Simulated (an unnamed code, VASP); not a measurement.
One calculation of Pt, two programs

```
Pt
1.0
     2.80855    0.00000    0.00000
     0.00000    3.97189    0.00000
     0.00000    0.00000   23.02140
Pt
6
Direct
  0.25000 0.25000 0.35252
  0.75000 0.75000 0.40467
  0.25000 0.25000 0.47064
  0.75000 0.75000 0.52936
  0.25000 0.25000 0.59533
  0.75000 0.75000 0.64748
```

Alike in both runs: functional PBE; k mesh 14 × 10 × 1; occupations fermi-dirac, width 0.1 eV; no spin polarisation.

The unnamed code relaxed the structure, and its values are those at the end. VASP's run is a single point on that final structure, the one shown.

|  | VASP | unnamed code |
| --- | --- | --- |
| version | VASP 6.6.1 | unnamed code |
| potentials or method | VASP PAW PBE potentials, release 64 (Pt) | PAW with the unnamed code's default frozen-core files, scalar-relativistic |
| plane-wave cutoff (eV) | 520 | 420 |
| valence electrons in the cell | 60 | 108 |

|  | VASP | unnamed code | unnamed code less VASP |
| --- | --- | --- | --- |
| rms of the force components (eV/Å) | 0.011 | 0.001 | -0.0103 |

VASP's potentials hold 60 valence electrons a cell and the unnamed code's 108, so a difference there can come from the potentials and not from the codes. The unnamed code's warnings: stress scf threshold loose.

Neither program's run includes spin-orbit coupling.

How long it took:

- unnamed code: 120 s of wall time on 2 threads of an Intel Xeon Platinum 8488C (Sapphire Rapids), started by `dft run input.yaml --threads 2 --pin off --max-ram 4096MiB --backend cpu --events-out ev --progress --plain --runs-dir out`.

Each time is that of a single run on a shared host, so it is rough. The unnamed code's time covers its whole relaxation, of 5 steps. The unnamed code was a development build. These times show the scale of the cost.
